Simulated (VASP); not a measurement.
# HfSi2 (Cmcm) in VASP: single point with PBE

Aim: the single point of HfSi2 with PBE.

All numbers are computed with VASP 6.6.1; they aren't measurements. Logs are shortened: lines on timing, memory, paths and dates and some standing lists are left out, and cuts for length are marked.

### 1 The cell of the first run

It takes space group Cmcm (No. 63, orthorhombic). Conventional cell: a = 3.683 Å, b = 14.592 Å, c = 3.660 Å, α = 90.00°, β = 90.00°, γ = 90.00°. Hf (site symmetry m2m) has 10 Si at 2.70 to 2.97 Å and 6 Hf at 3.58 to 3.68 Å within 3.7 Å. Within 3.2 Å of Si (site symmetry m2m) lie 2 Si at 2.42 Å and 6 Hf at 2.70 to 2.97 Å. Si (site symmetry m2m) has 8 Si at 2.60 to 3.40 Å and 4 Hf at 2.80 Å within 3.5 Å.

### 2 Single point, PBE

POSCAR

```
HfSi2
1.0
    1.8412676740     -7.2959962755      0.0000000000
    1.8412676740      7.2959962755      0.0000000000
    0.0000000000      0.0000000000      3.6597943510
Hf Si
2 4
Direct
    0.8945373087      0.1054626913      0.7500000000
    0.1054626913      0.8945373087      0.2500000000
    0.5542802616      0.4457197384      0.7500000000
    0.4457197384      0.5542802616      0.2500000000
    0.2502818757      0.7497181243      0.7500000000
    0.7497181243      0.2502818757      0.2500000000
```

INCAR.step1

```
SYSTEM = HfSi2
  ALGO = Normal
  EDIFF = 1E-6
  ENCUT = 400
  GGA = PE
  GGA_COMPAT = .FALSE.
  ISIF = 2
  ISMEAR = 0
  LASPH = .TRUE.
  LCHARG = .TRUE.
  LMAXMIX = 4
  LORBIT = 11
  LREAL = .FALSE.
  LWAVE = .FALSE.
  NBANDS = 27
  NEDOS = 2001
  NELM = 120
  PREC = Accurate
  SIGMA = 0.1
```

KPOINTS.step1

```
k-points
0
G
  10 10 10
  0 0 0
```

INCAR.step2

```
SYSTEM = HfSi2
  ALGO = Normal
  EDIFF = 1E-6
  ENCUT = 400
  GGA = PE
  GGA_COMPAT = .FALSE.
  ICHARG = 11
  ISIF = 2
  ISMEAR = -5
  LASPH = .TRUE.
  LCHARG = .FALSE.
  LMAXMIX = 4
  LORBIT = 11
  LREAL = .FALSE.
  LWAVE = .FALSE.
  NEDOS = 2001
  NELM = 120
  PREC = Accurate
  SIGMA = 0.1
```

KPOINTS.step2

```
k-points
0
G
  15 15 15
  0 0 0
```

Potentials or basis: VASP PAW PBE potentials, release 64 (Hf_pv, Si).

On the command line:

```
$ cat potpaw_PBE.64/Hf_pv/POTCAR potpaw_PBE.64/Si/POTCAR > POTCAR
$ cp INCAR.step1 INCAR
$ cp KPOINTS.step1 KPOINTS
$ mpirun -np 1 vasp_std > vasp.out
$ cp INCAR.step2 INCAR
$ cp KPOINTS.step2 KPOINTS
$ mpirun -np 1 vasp_std > vasp.out
```

OUTCAR:

```text
SYSTEM = HfSi2
   EDIFF = 1E-6
   ENCUT = 400
   GGA = PE
   ICHARG = 11
   ISIF = 2
   ISMEAR = -5
   LASPH = .TRUE.
   LORBIT = 11
   LREAL = .FALSE.
   NELM = 120
   PREC = Accurate

 ion  position               nearest neighbor table
   1  0.895  0.105  0.750-   4 2.70   4 2.70   4 2.70   4 2.70   6 2.80   6 2.80   5 2.80   5 2.80
                             3 2.97   3 2.97   2 3.58   2 3.58
   2  0.105  0.895  0.250-   3 2.70   3 2.70   3 2.70   3 2.70   5 2.80   5 2.80   6 2.80   6 2.80
                             4 2.97   4 2.97   1 3.58   1 3.58
   3  0.554  0.446  0.750-   4 2.42   4 2.42   2 2.70   2 2.70   2 2.70   2 2.70   1 2.97   1 2.97

   4  0.446  0.554  0.250-   3 2.42   3 2.42   1 2.70   1 2.70   1 2.70   1 2.70   2 2.97   2 2.97

   5  0.250  0.750  0.750-   6 2.60   6 2.60   6 2.60   6 2.60   2 2.80   2 2.80   1 2.80   1 2.80

   6  0.750  0.250  0.250-   5 2.60   5 2.60   5 2.60   5 2.60   1 2.80   1 2.80   2 2.80   2 2.80

  LATTYP: Found a base centered orthorhombic cell.
 ALAT       =     3.6825353480
 B/A-ratio  =     3.9624853999
 C/A-ratio  =     0.9938246358

  Lattice vectors:

 A1 = (   1.8412676740,  -7.2959962755,   0.0000000000)
 A2 = (   1.8412676740,   7.2959962755,   0.0000000000)
 A3 = (   0.0000000000,   0.0000000000,   3.6597943510)

Analysis of symmetry for initial positions (statically):
=====================================================================
 Subroutine PRICEL returns:
 Original cell was already a primitive cell.

 Routine SETGRP: Setting up the symmetry group for a
 base centered orthorhombic supercell.

 Subroutine GETGRP returns: Found  8 space group operations
 (whereof  4 operations were pure point group operations)
 out of a pool of  8 trial point group operations.

The static configuration has the point symmetry C_2h.
 The point group associated with its full space group is D_2h.

Analysis of symmetry for dynamics (positions and initial velocities):
=====================================================================
 Subroutine PRICEL returns:
 Original cell was already a primitive cell.

 Routine SETGRP: Setting up the symmetry group for a
 base centered orthorhombic supercell.

 Subroutine GETGRP returns: Found  8 space group operations
 (whereof  4 operations were pure point group operations)
 out of a pool of  8 trial point group operations.

The dynamic configuration has the point symmetry C_2h.
 The point group associated with its full space group is D_2h.

 Subroutine INISYM returns: Found  8 space group operations
 (whereof  4 operations are pure point group operations),
 and found     1 'primitive' translations

----------------------------------------------------------------------------------------

                                     Primitive cell

  volume of cell :      98.3305

  direct lattice vectors                    reciprocal lattice vectors
     1.841267674 -7.295996276  0.000000000     0.271552044 -0.068530737  0.000000000
     1.841267674  7.295996276  0.000000000     0.271552044  0.068530737  0.000000000
     0.000000000  0.000000000  3.659794351     0.000000000  0.000000000  0.273239397

  length of vectors
     7.524747723  7.524747723  3.659794351     0.280066018  0.280066018  0.273239397

  position of ions in fractional coordinates (direct lattice)
     0.894537309  0.105462691  0.750000000
     0.105462691  0.894537309  0.250000000
     0.554280262  0.445719738  0.750000000
     0.445719738  0.554280262  0.250000000
     0.250281876  0.749718124  0.750000000
     0.749718124  0.250281876  0.250000000

  ion indices of the primitive-cell ions
   primitive index   ion index
                 1           1
                 2           2
                 3           3
                 4           4
                 5           5
                 6           6

----------------------------------------------------------------------------------------

 KPOINTS: k-points

Automatic generation of k-mesh.
 Grid dimensions read from file:
 generate k-points for:   15   15   15

 Generating k-lattice:

  Cartesian coordinates                     Fractional coordinates (reciprocal lattice)
     0.018103470 -0.004568716  0.000000000     0.066666667 -0.000000000  0.000000000
     0.018103470  0.004568716  0.000000000    -0.000000000  0.066666667  0.000000000
     0.000000000  0.000000000  0.018215960     0.000000000  0.000000000  0.066666667

  Length of vectors
     0.018671068  0.018671068  0.018215960

  Shift w.r.t. Gamma in fractional coordinates (k-lattice)
     0.000000000  0.000000000  0.000000000

 TETIRR: Found   5069 inequivalent tetrahedra from    20250

 Subroutine IBZKPT returns following result:
 ===========================================

 Found    512 irreducible k-points:

 Following reciprocal coordinates:
            Coordinates               Weight
  0.000000  0.000000  0.000000      1.000000
  0.066667  0.000000  0.000000      4.000000
  0.133333  0.000000  0.000000      4.000000
  0.200000  0.000000  0.000000      4.000000
  0.266667  0.000000  0.000000      4.000000
  0.333333 -0.000000  0.000000      4.000000
[... 16 lines left out ...]
  0.133333  0.133333  0.000000      2.000000
  0.200000  0.133333  0.000000      4.000000
 [... further k-points ...]
   k-points           NKPTS =    512   k-points in BZ     NKDIM =    512   number of bands    NBANDS=     22
   number of dos      NEDOS =   2001   number of ions     NIONS =      6
   total plane-waves  NPLWV =  60000
   dimension x,y,z NGX =    50 NGY =   50 NGZ =   24
   dimension x,y,z NGXF=   100 NGYF=  100 NGZF=   48
   ions per type =               2   4
   NGX,Y,Z   is equivalent  to a cutoff of  11.05, 11.05, 10.90 a.u.
   NGXF,Y,Z  is equivalent  to a cutoff of  22.09, 22.09, 21.80 a.u.
 SYSTEM =  HfSi2
   PREC   = accura    normal or accurate (medium, high low for compatibility)
   ISTART =      0    job   : 0-new  1-cont  2-samecut
   ICHARG =     11    charge: 1-file 2-atom 10-const
   ISPIN  =      1    spin polarized calculation?
   LNONCOLLINEAR =      F non collinear calculations
   LSORBIT =      F    spin-orbit coupling
   LASPH  =      T    aspherical Exc in radial PAW
   ENCUT  =  400.0 eV  29.40 Ry    5.42 a.u.  12.27 12.27  5.97*2*pi/ulx,y,z
   NELM   =    120;   NELMIN=  2; NELMDL=  0     # of ELM steps
   EDIFF  = 0.1E-05   stopping-criterion for ELM
   LREAL  =      F    real-space projection
   EDIFFG = 0.1E-04   stopping-criterion for IOM
   NSW    =      0    number of steps for IOM
   IBRION =     -1    ionic relax: 0-MD 1-quasi-New 2-CG
   NFREE  =      0    steps in history (QN), initial steepest desc. (CG)
   ISIF   =      2    stress and relaxation
   ISYM   =      2    0-nonsym 1-usesym 2-fastsym
   POTIM  = 0.5000    time-step for ionic-motion
   TEBEG  =    0.0;   TEEND  =   0.0 temperature during run
   PSTRESS=    0.0 pullay stress
   NELECT =      36.0000    total number of electrons
   NUPDOWN=      -1.0000    fix difference up-down
   EMIN   =  10.00;   EMAX   =-10.00  energy-range for DOS
   EFERMI =   0.00;   METHOD = LEGACY
   ISMEAR =    -5;   SIGMA  =   0.10  broadening in eV -4-tet -1-fermi 0-gaus
   EFERMI_NEDOS =   21; number of points for ismear=-14 and -15
   IALGO  =     38    algorithm
   IMIX   =      4    mixing-type and parameters
     AMIX     =   0.40;   BMIX     =  1.00
     AMIX_MAG =   1.60;   BMIX_MAG =  1.00
  volume/ion in A,a.u.               =      16.39       110.59
  Fermi-wavevector in a.u.,A,eV,Ry     =   1.171151  2.213155 18.661681  1.371595
  Thomas-Fermi vector in A             =   2.307599
   LORBIT       =     11    0 simple, 1 ext, 2 COOP (PROOUT), +10 PAW based schemes
   GGA     = PE    functional components
   LHFCALC =     F    Hartree Fock is set to
   AEXX    =    0.0000 exact exchange contribution
   IVDW    =     0    specifies the selected vdW correction
   LEPSILON=     F    determine dielectric tensor
   LRPA    =     F    only Hartree local field effects (RPA)
 non-spin polarized calculation
 Fermi weights with tetrahedron method with Bloechl corrections
  energy-cutoff  :      400.00
  volume of cell :       98.33
 maximum number of plane-waves:      1811
 NGX is ok and might be reduce to    50

 number of electron      36.0000007 magnetization

 Free energy of the ion-electron system (eV)
  ---------------------------------------------------
  ext. energy  EPLUGINS =         0.00000000
  ---------------------------------------------------
  free energy    TOTEN  =       -44.92855733 eV

  energy without entropy =      -44.92855733  energy(sigma->0) =      -44.92855733

 E-fermi :   8.3677     XC(G=0): -11.3608

 val. band max:        8.4108090123   @ k =  -0.2667   0.0667   0.0000
 cond. band min:       8.2869868522   @ k =  -0.1333   0.1333   0.4667
 fundamental gap:     -0.1238221601
 Fermi energy:         8.3677410953

 k-point     1 :       0.0000    0.0000    0.0000
  band No.  band energies     occupation
      1     -22.5207      2.00000
      2     -22.4350      2.00000
      3     -22.4197      2.00000
      4     -22.4049      2.00000
      5     -22.3900      2.00000
      6     -22.3615      2.00000
[... 14 lines left out ...]
     21       9.9857      0.00000
     22      10.1920      0.00000

 k-point     2 :       0.0667    0.0000    0.0000
  band No.  band energies     occupation
      1     -22.5197      2.00000
      2     -22.4406      2.00000
      3     -22.4248      2.00000
      4     -22.4045      2.00000
      5     -22.3895      2.00000
      6     -22.3611      2.00000
[... 14 lines left out ...]
     21       9.6959      0.00000
     22      10.0219      0.00000
[... 523 lines left out ...]
     21       9.7229      0.00000
     22      10.0172      0.00000

 k-point    24 :       0.2000    0.1333    0.0000
  band No.  band energies     occupation
      1     -22.5309      2.00000
      2     -22.5081      2.00000
      3     -22.5044      2.00000
      4     -22.3978      2.00000
      5     -22.3809      2.00000
      6     -22.3536      2.00000
[... 14 lines left out ...]
     21       9.3736      0.00000
     22      10.1124      0.00000

 [... further k-points ...]

------------------------ aborting loop because EDIFF is reached ----------------------------------------

  FORCE on cell =-STRESS in cart. coord.  units (eV):
  Direction    XX          YY          ZZ          XY          YZ          ZX
  --------------------------------------------------------------------------------------
  -------------------------------------------------------------------------------------
  Total       -0.0516322      0.0111528     -0.0924415      0.0000000      0.0000000      0.0000000
  in kB       -0.8412850      0.1817214     -1.5062234      0.0000000      0.0000000      0.0000000
  external PRESSURE =      -0.7219290 kB  Pullay stress =       0.0000000 kB

 VOLUME and BASIS-vectors are now :
 -----------------------------------------------------------------------------
  energy-cutoff  :      400.00
  volume of cell :       98.33
      direct lattice vectors                 reciprocal lattice vectors
     1.841267674 -7.295996276  0.000000000     0.271552044 -0.068530737  0.000000000
     1.841267674  7.295996276  0.000000000     0.271552044  0.068530737  0.000000000
     0.000000000  0.000000000  3.659794351     0.000000000  0.000000000  0.273239397

 POSITION                                       TOTAL-FORCE (eV/Angst)
 -----------------------------------------------------------------------------------
      1.84127     -5.75709      2.74485         0.000000     -0.014093      0.000000
      1.84127      5.75709      0.91495         0.000000      0.014093     -0.000000
      1.84127     -0.79206      2.74485         0.000000      0.001510     -0.000000
      1.84127      0.79206      0.91495         0.000000     -0.001510     -0.000000
      1.84127      3.64389      2.74485         0.000000      0.011069     -0.000000
      1.84127     -3.64389      0.91495         0.000000     -0.011069     -0.000000
 -----------------------------------------------------------------------------------
    total drift:                               -0.000000     -0.000000     -0.000000

  FREE ENERGIE OF THE ION-ELECTRON SYSTEM (eV)
  ---------------------------------------------------
  free  energy   TOTEN  =       -44.9285573346 eV

  energy  without entropy=      -44.9285573346  energy(sigma->0) =      -44.92855733

 total charge

# of ion       s       p       d       tot
------------------------------------------
    1        0.279   6.420   1.786   8.485
    2        0.279   6.420   1.786   8.485
    3        0.770   0.928   0.000   1.698
    4        0.770   0.928   0.000   1.698
    5        0.752   0.866   0.000   1.618
    6        0.752   0.866   0.000   1.618
--------------------------------------------------
tot          3.602  16.429   3.573  23.603
```

Run time: 17 min. Hardware: 1 thread of Oxide Virtual Turin-like, shared host; peak memory 0.69 GiB.

Results:

```
Valence electrons inside the program's atomic spheres : Hf 8.48; Si 1.70, 1.62 (each value once)
```

Caveat: spin-orbit coupling is left out, which moves the levels of the heavy elements.
